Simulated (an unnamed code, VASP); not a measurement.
# BeGa2C2: VASP beside the unnamed code

```
Be Ga C
1.0
    -1.97178    1.97178    4.56474
     1.97178   -1.97178    4.56474
     1.97178    1.97178   -4.56474
Be Ga C
1 2 2
Direct
  0.00000 0.00000 0.00000
  0.25000 0.75000 0.50000
  0.75000 0.25000 0.50000
  0.63737 0.63737 0.00000
  0.36263 0.36263 0.00000
```

Change from the starting cell: species swapped into the LaSi2Pt2 type (I4/mmm, No. 139).

Alike in both runs: task relaxation of cell and atoms; functional PBE; k mesh 6 × 6 × 6; occupations gaussian, width 0.1 eV; no spin polarisation.

|  | VASP | unnamed code |
| --- | --- | --- |
| version | VASP 6.6.1 | unnamed code |
| potentials or method | VASP PAW PBE potentials, release 64 (Be, Ga_d, C) | scalar-relativistic, plane waves, PAW |
| plane-wave cutoff (eV) | 600 | 420 |
| valence electrons in the cell | 36 | 36 |

```tsv
	VASP	unnamed code	unnamed code less VASP
gap on the k mesh at the Fermi level, each at its own relaxed structure (eV)	none	none	-
relaxed volume (Å³/atom)	11.36	11.36	-0.003
relaxed length of the cell vector where the two differ most in proportion (Å)	4.653	4.653	-0.0004
```

A gap of «none» marks a metal or a gap that the smearing closes.

The k mesh is coarse, so the values compare programs but aren't converged. Noted on VASP's run: the volume moved by over 15 %.

Cost of the runs:

- unnamed code: 33 s of wall time on 1 thread of an Intel Xeon Platinum 8259CL (Skylake/Cascade Lake), started by `dft run input.yaml --threads 1 --pin off --max-ram 2560MiB --backend cpu --events-out ev --progress --plain --runs-dir out`.

Each time is that of a single run on a shared host, so it is rough. The unnamed code's time covers its whole relaxation, of 9 steps. The unnamed code was a development build.
